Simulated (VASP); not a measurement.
# TaAs (I4_1md) in VASP: electric field gradients with PBEsol

Aim: the electric field gradients of TaAs with PBEsol.

All numbers are computed with VASP 6.6.1; they aren't measurements. Logs are shortened: lines on timing, memory, paths and dates and some standing lists are left out, and cuts for length are marked.

## Step 1: The cell of the first run

The structure is tetragonal, space group I4_1md (No. 109). Conventional cell: a = 3.430 Å, b = 3.430 Å, c = 11.581 Å, α = 90.00°, β = 90.00°, γ = 90.00°. Ta (site symmetry 2mm) has 6 As at 2.59 to 2.60 Å and 8 Ta at 3.37 to 3.43 Å within 3.5 Å. Within 3.5 Å of As (site symmetry 2mm) lie 6 Ta at 2.59 to 2.60 Å and 8 As at 3.37 to 3.43 Å.

## Step 2: Electric field gradients, PBEsol

Input file INCAR:

```
SYSTEM = TaAs
PREC = Accurate
ENCUT = 520
EDIFF = 1E-8
ISMEAR = -1
SIGMA = 0.15
LREAL = .FALSE.
LASPH = .TRUE.
NELM = 80
ALGO = Normal
ISIF = 2
LWAVE = .FALSE.
LCHARG = .FALSE.
GGA = PS
LEFG = .TRUE.
NBANDS = 24
```

Input file KPOINTS:

```
regular mesh
0
G
  18 18 18
  0 0 0
```

Input file POSCAR:

```
TaAs
1.0
   -1.7147910607      1.7147910607      5.7907220052
    1.7147910607     -1.7147910607      5.7907220052
    1.7147910607      1.7147910607     -5.7907220052
Ta As
2 2
Direct
    0.5003124942      1.0003124942      0.5000000000
    0.7503124942      0.7503124942      0.0000000000
    0.0822869258      0.5822869258      0.5000000000
    0.3322869258      0.3322869258      0.0000000000
```

Potentials or basis: VASP PAW PBE potentials, release 64 (Ta_pv, As).

Command:

```sh
$ cat potpaw_PBE.64/Ta_pv/POTCAR potpaw_PBE.64/As/POTCAR > POTCAR
$ mpirun -np 1 vasp_std > vasp.out
```

OUTCAR:

```text
SYSTEM = TaAs
   PREC = Accurate
   ENCUT = 520
   EDIFF = 1E-8
   ISMEAR = -1
   LREAL = .FALSE.
   LASPH = .TRUE.
   NELM = 80
   ISIF = 2
   GGA = PS

 ion  position               nearest neighbor table
   1  0.500  0.000  0.500-   4 2.59   4 2.59   3 2.60   3 2.60   3 2.60   3 2.60   2 3.37   2 3.37
                             2 3.37   2 3.37
   2  0.750  0.750  0.000-   3 2.59   3 2.59   4 2.60   4 2.60   4 2.60   4 2.60   1 3.37   1 3.37
                             1 3.37   1 3.37
   3  0.082  0.582  0.500-   2 2.59   2 2.59   1 2.60   1 2.60   1 2.60   1 2.60
   4  0.332  0.332  0.000-   1 2.59   1 2.59   2 2.60   2 2.60   2 2.60   2 2.60

  LATTYP: Found a body centered tetragonal cell.
 ALAT       =     3.4295821214
 C/A-ratio  =     3.3769257013

  Lattice vectors:

 A1 = (  -1.7147910607,   1.7147910607,   5.7907220052)
 A2 = (   1.7147910607,  -1.7147910607,   5.7907220052)
 A3 = (   1.7147910607,   1.7147910607,  -5.7907220052)

Analysis of symmetry for initial positions (statically):
=====================================================================
 Subroutine PRICEL returns:
 Original cell was already a primitive cell.

 Routine SETGRP: Setting up the symmetry group for a
 body centered tetragonal supercell.

 Subroutine GETGRP returns: Found  8 space group operations
 (whereof  4 operations were pure point group operations)
 out of a pool of 16 trial point group operations.

The static configuration has the point symmetry C_2v.
 The point group associated with its full space group is C_4v.

Analysis of symmetry for dynamics (positions and initial velocities):
=====================================================================
 Subroutine PRICEL returns:
 Original cell was already a primitive cell.

 Routine SETGRP: Setting up the symmetry group for a
 body centered tetragonal supercell.

 Subroutine GETGRP returns: Found  8 space group operations
 (whereof  4 operations were pure point group operations)
 out of a pool of 16 trial point group operations.

The dynamic configuration has the point symmetry C_2v.
 The point group associated with its full space group is C_4v.

 Subroutine INISYM returns: Found  8 space group operations
 (whereof  4 operations are pure point group operations),
 and found     1 'primitive' translations

----------------------------------------------------------------------------------------

                                     Primitive cell

  volume of cell :      68.1107

  direct lattice vectors                    reciprocal lattice vectors
    -1.714791061  1.714791061  5.790722005     0.000000000  0.291580713  0.086345019
     1.714791061 -1.714791061  5.790722005     0.291580713  0.000000000  0.086345019
     1.714791061  1.714791061 -5.790722005     0.291580713  0.291580713  0.000000000

  length of vectors
     6.278015459  6.278015459  6.278015459     0.304096653  0.304096653  0.412357399

  position of ions in fractional coordinates (direct lattice)
     0.500312494  0.000312494  0.500000000
     0.750312494  0.750312494  0.000000000
     0.082286926  0.582286926  0.500000000
     0.332286926  0.332286926  0.000000000

  ion indices of the primitive-cell ions
   primitive index   ion index
                 1           1
                 2           2
                 3           3
                 4           4

----------------------------------------------------------------------------------------

 KPOINTS: regular mesh

Automatic generation of k-mesh.
 Grid dimensions read from file:
 generate k-points for:   18   18   18

 Generating k-lattice:

  Cartesian coordinates                     Fractional coordinates (reciprocal lattice)
     0.000000000  0.016198928  0.004796945     0.055555556  0.000000000 -0.000000000
[... 45 lines left out ...]
   dimension x,y,z NGXF=    96 NGYF=   96 NGZF=   96
   ions per type =               2   2
   NGX,Y,Z   is equivalent  to a cutoff of  12.71, 12.71, 12.71 a.u.
   NGXF,Y,Z  is equivalent  to a cutoff of  25.42, 25.42, 25.42 a.u.
 SYSTEM =  TaAs
   PREC   = accura    normal or accurate (medium, high low for compatibility)
   ISTART =      0    job   : 0-new  1-cont  2-samecut
   ICHARG =      2    charge: 1-file 2-atom 10-const
   ISPIN  =      1    spin polarized calculation?
   LNONCOLLINEAR =      F non collinear calculations
   LSORBIT =      F    spin-orbit coupling
   LASPH  =      T    aspherical Exc in radial PAW
   ENCUT  =  520.0 eV  38.22 Ry    6.18 a.u.  11.67 11.67 11.67*2*pi/ulx,y,z
   NELM   =     80;   NELMIN=  2; NELMDL= -5     # of ELM steps
   EDIFF  = 0.1E-07   stopping-criterion for ELM
   LREAL  =      F    real-space projection
   EDIFFG = 0.1E-06   stopping-criterion for IOM
   NSW    =      0    number of steps for IOM
   IBRION =     -1    ionic relax: 0-MD 1-quasi-New 2-CG
   NFREE  =      0    steps in history (QN), initial steepest desc. (CG)
   ISIF   =      2    stress and relaxation
   ISYM   =      2    0-nonsym 1-usesym 2-fastsym
   POTIM  = 0.5000    time-step for ionic-motion
   TEBEG  =    0.0;   TEEND  =   0.0 temperature during run
   PSTRESS=    0.0 pullay stress
   NELECT =      32.0000    total number of electrons
   NUPDOWN=      -1.0000    fix difference up-down
   EMIN   =  10.00;   EMAX   =-10.00  energy-range for DOS
   EFERMI =   0.00;   METHOD = LEGACY
   ISMEAR =    -1;   SIGMA  =   0.15  broadening in eV -4-tet -1-fermi 0-gaus
   EFERMI_NEDOS =   21; number of points for ismear=-14 and -15
   IALGO  =     38    algorithm
   IMIX   =      4    mixing-type and parameters
     AMIX     =   0.40;   BMIX     =  1.00
     AMIX_MAG =   1.60;   BMIX_MAG =  1.00
  volume/ion in A,a.u.               =      17.03       114.91
  Fermi-wavevector in a.u.,A,eV,Ry     =   1.272682  2.405020 22.037609  1.619719
  Thomas-Fermi vector in A             =   2.405547
   LORBIT       =      0    0 simple, 1 ext, 2 COOP (PROOUT), +10 PAW based schemes
   GGA     = PS    functional components
   LHFCALC =     F    Hartree Fock is set to
   AEXX    =    0.0000 exact exchange contribution
   IVDW    =     0    specifies the selected vdW correction
   LEPSILON=     F    determine dielectric tensor
   LRPA    =     F    only Hartree local field effects (RPA)
 non-spin polarized calculation
  energy-cutoff  :      520.00
  volume of cell :       68.11
 maximum number of plane-waves:      1851
   NGX = 23   NGY = 23   NGZ = 23

 number of electron      32.0000001 magnetization

 Free energy of the ion-electron system (eV)
  ---------------------------------------------------
  ext. energy  EPLUGINS =         0.00000000
  ---------------------------------------------------
  free energy    TOTEN  =       -37.75115871 eV

  energy without entropy =      -37.69367557  energy(sigma->0) =      -37.72241714

 E-fermi :   6.9769     XC(G=0): -12.1172

 val. band max:        6.9586948563   @ k =  -0.2222   0.2778   0.2222
 cond. band min:       6.9771273444   @ k =  -0.2222   0.5000   0.2222
 fundamental gap:      0.0184324881
 Fermi energy:         6.9768871336

 k-point     1 :       0.0000    0.0000    0.0000
  band No.  band energies     occupation
      1     -27.8554      2.00000
      2     -27.8048      2.00000
      3     -27.8048      2.00000
      4     -27.6482      2.00000
      5     -27.6482      2.00000
      6     -27.5876      2.00000
[... 637 lines left out ...]
     23      11.8388      0.00000
     24      12.5779      0.00000

 [... further k-points ...]

------------------------ aborting loop because EDIFF is reached ----------------------------------------

  FORCE on cell =-STRESS in cart. coord.  units (eV):
  Direction    XX          YY          ZZ          XY          YZ          ZX
  --------------------------------------------------------------------------------------
  -------------------------------------------------------------------------------------
  Total        0.3054617      0.3054617      0.2410667      0.0000000      0.0000000      0.0000000
  in kB        7.1854213      7.1854213      5.6706482      0.0000000      0.0000000      0.0000000
  external PRESSURE =       6.6804969 kB  Pullay stress =       0.0000000 kB

 VOLUME and BASIS-vectors are now :
 -----------------------------------------------------------------------------
  energy-cutoff  :      520.00
  volume of cell :       68.11
      direct lattice vectors                 reciprocal lattice vectors
    -1.714791061  1.714791061  5.790722005     0.000000000  0.291580713  0.086345019
     1.714791061 -1.714791061  5.790722005     0.291580713  0.000000000  0.086345019
     1.714791061  1.714791061 -5.790722005     0.291580713  0.291580713  0.000000000

 POSITION                                       TOTAL-FORCE (eV/Angst)
 -----------------------------------------------------------------------------------
      0.00000      1.71479      0.00362        -0.000000      0.000000      0.002639
      0.00000      0.00000      8.68970         0.000000     -0.000000      0.002639
      1.71479      0.00000      0.95300        -0.000000     -0.000000     -0.002639
      0.00000      0.00000      3.84836         0.000000      0.000000     -0.002639
 -----------------------------------------------------------------------------------
    total drift:                                0.000000      0.000000      0.000269

  FREE ENERGIE OF THE ION-ELECTRON SYSTEM (eV)
  ---------------------------------------------------
  free  energy   TOTEN  =       -37.7511587090 eV

  energy  without entropy=      -37.6936755696  energy(sigma->0) =      -37.72241714

 Electric field gradients (V/A^2)
---------------------------------------------------------------------
 ion       V_xx      V_yy      V_zz      V_xy      V_xz      V_yz
---------------------------------------------------------------------
   1      14.321   -19.146     4.825     0.000     0.000     0.000
   2     -19.146    14.321     4.825     0.000     0.000     0.000
   3      -7.072   -16.198    23.270     0.000     0.000     0.000
   4     -16.198    -7.072    23.270     0.000     0.000     0.000
---------------------------------------------------------------------

 Electric field gradients after diagonalization (V/A^2)
 (convention: |V_zz| > |V_xx| > |V_yy|)
----------------------------------------------------------------------
 ion       V_xx      V_yy      V_zz     asymmetry (V_yy - V_xx)/ V_zz
----------------------------------------------------------------------
   1      14.321     4.825   -19.146       0.496
   2      14.321     4.825   -19.146       0.496
   3     -16.198    -7.072    23.270       0.392
   4     -16.198    -7.072    23.270       0.392
----------------------------------------------------------------------

           NMR quadrupolar parameters

 Cq : quadrupolar parameter    Cq=e*Q*V_zz/h
 eta: asymmetry parameters     (V_yy - V_xx)/ V_zz
 Q  : nuclear electric quadrupole moment in mb (millibarn)
----------------------------------------------------------------------
 ion       Cq(MHz)       eta       Q (mb)
----------------------------------------------------------------------
   1      -0.046       0.496       1.000
   2      -0.046       0.496       1.000
   3       0.056       0.392       1.000
   4       0.056       0.392       1.000
----------------------------------------------------------------------
```

It took 30 min on 1 thread of Intel Xeon 8259CL, shared host; peak memory 0.87 GiB.

Results:

| Item | Value |
| --- | --- |
| Free energy | -37.7512 eV |
| Pressure | 0.7 GPa |
| Band gap on the k mesh | zero (bands 16 and 17 overlap by 0.04 eV) |
| Largest electric field gradient by atom | Ta -19.1; As +23.3 V/Å² |

Forces in eV/Å, atoms in the order of the input:
```
Ta   0.000  0.000  0.003
Ta   0.000  0.000  0.003
As   0.000  0.000 -0.003
As   0.000  0.000 -0.003
```

Electric field gradients, principal values (V/Å²):
```
atom   least   middle  greatest (by size)
1 Ta   4.825   14.321             -19.146
2 Ta   4.825   14.321             -19.146
3 As  -7.072  -16.198              23.270
4 As  -7.072  -16.198              23.270
```

Caveat: without QUAD_EFG the Cq values of the log hold for a quadrupole moment of 1 mb, not for the nuclei; the PAW data sets were made with another functional, which shifts forces and pressure a little; spin-orbit coupling is left out, which moves the levels of the heavy elements.
